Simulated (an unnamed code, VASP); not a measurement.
## WS2 in VASP and in the unnamed code

The input INCAR:

```
  ALGO = Normal
  DIPOL = 0.5 0.5 0.380
  EDIFF = 1E-6
  ENCUT = 400
  GGA = PS
  GGA_COMPAT = False
  IDIPOL = 3
  ISIF = 2
  ISMEAR = 0
  IVDW = 12
  LASPH = True
  LCHARG = False
  LDIPOL = True
  LREAL = False
  LWAVE = False
  NBANDS = 20
  NELM = 120
  NELMDL = -8
  PREC = Accurate
  SIGMA = 0.04
```

File KPOINTS:

```
k-points
0
Gamma
  12 12 1
```

POSCAR

```
WS2
1.0
    3.1756134440      0.0000000000      0.0000000000
   -1.5878067220      2.7501619151      0.0000000000
    0.0000000000      0.0000000000     24.5400000000
S W
2 1
Direct
    0.6666666667      0.3333333333      0.3169536514
    0.6666666667      0.3333333333      0.4433412400
    0.3333333333      0.6666666667      0.3802740145
```

Input for the unnamed code:

```yaml
crystal:
  lattice:
    - [3.175613444, 0.0, 0.0]
    - [-1.587806722, 2.7501619151, 0.0]
    - [0.0, 0.0, 24.54]
  atoms:
    - { symbol: S, position: [0.6666666667, 0.3333333333, 0.3169536514] }
    - { symbol: W, position: [0.3333333333, 0.6666666667, 0.3802740145] }
    - { symbol: S, position: [0.6666666667, 0.3333333333, 0.44334124] }
basis:
  ecutwfc: 420
kpoints:
  mp_grid: { grid: [12, 12, 1] }
hamiltonian:
  xc: pbesol
  dispersion: d3bj
  pseudopotentials: { kind: paw, paw: { folder: soft_1 } }
scf:
  occupations: { method: gaussian, width: 0.04 }
  n_extra_bands: 7
  max_iter: 160
output:
  forces: true
  eigenvalues: true
  write_density: true
  write_potential: true
  elf: true
  volumetric_format: npy
efield:
  axis: 3
  dipole_correction: true
```

Alike in both runs: task single point; functional PBEsol; dispersion D3(BJ); k mesh 12 × 12 × 1; occupations gaussian, width 0.04 eV; no spin polarisation.

|  | VASP | unnamed code |
| --- | --- | --- |
| version | VASP 6.6.1 | unnamed code |
| potentials or method | VASP PAW PBE potentials, release 64 (S, W_sv), cutoff 400 eV | scalar-relativistic, plane waves, PAW |
| valence electrons in the cell | 26 | 26 |

```tsv
	VASP	unnamed code	unnamed code less VASP
gap on the k mesh at the Fermi level (eV)	1.77	1.76	-0.012
least direct gap on the mesh (eV)	1.79	1.79	-0.003
rms of the force components (eV/Å)	0.056	0.050	-0.0060
```

VASP's potentials were made for PBE, not for PBEsol, and the unnamed code warns of the same on its side. The unnamed code's warnings: xc potential rough in thin density.

Neither program's run includes spin-orbit coupling.

Run times:

|  | VASP | unnamed code |
| --- | --- | --- |
| wall time | not given | 5.8 s |
| run on | 1 core | 2 threads |
| processor | Intel Xeon Platinum 8375C (Ice Lake) | Intel Xeon Platinum 8375C (Ice Lake) |
| launch command | `mpirun -np 1 vasp_std > vasp.out` | `dft run input.yaml --threads 2 --pin off --max-ram 5120MiB --backend cpu --events-out ev --progress --plain --runs-dir out` |

Each time is that of a single run on a host shared with other jobs, which can slow it. A run may also have computed things that aren't shown. The unnamed code was a development build. These times show the scale of the cost.
